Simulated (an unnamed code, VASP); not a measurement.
# One calculation of In3Se, two programs

```
CELL_PARAMETERS angstrom
4.80425 0.00000 0.00000
0.00000 4.80425 0.00000
0.00000 0.00000 4.43433
ATOMIC_POSITIONS crystal
In 0.00000 0.50000 0.50000
In 0.50000 0.00000 0.50000
In 0.50000 0.50000 0.00000
Se 0.00000 0.00000 0.00000
```

Alike in both runs: task single point; functional PBEsol; dispersion D3(BJ); k mesh 10 × 10 × 10; occupations gaussian, width 0.15 eV; no spin polarisation.

|  | VASP | unnamed code |
| --- | --- | --- |
| version | VASP 6.6.1 | unnamed code |
| potentials or method | VASP PAW PBE potentials, release 64 (In_d, Se) | scalar-relativistic, plane waves, PAW |
| plane-wave cutoff (eV) | 520 | 420 |
| valence electrons in the cell | 45 | 55 |

```csv
,VASP,unnamed code,unnamed code less VASP
gap on the k mesh at the Fermi level (eV),none,none,-
pressure (GPa),-2.6,-2.6,-0.01
"traceless stress, the component that is largest in VASP (GPa)",0.32,0.32,-0.006
```

VASP's potentials were made for PBE, not for PBEsol, and the unnamed code warns of the same on its side. A gap of «none» marks a metal or a gap that the smearing closes. VASP's potentials hold 45 valence electrons a cell and the unnamed code's 55, so a difference there can come from the potentials and not from the codes.

Cost of the runs:

- unnamed code: 6.3 s of wall time on 2 threads of an Intel Xeon 6975P-C (Granite Rapids), started by `dft run input.yaml --threads 2 --pin off --max-ram 4096MiB --backend cpu --events-out ev --progress --plain --runs-dir out`.

Each time is that of a single run on a shared host, so it is rough. A run may also have computed things that aren't shown. The unnamed code was a development build.
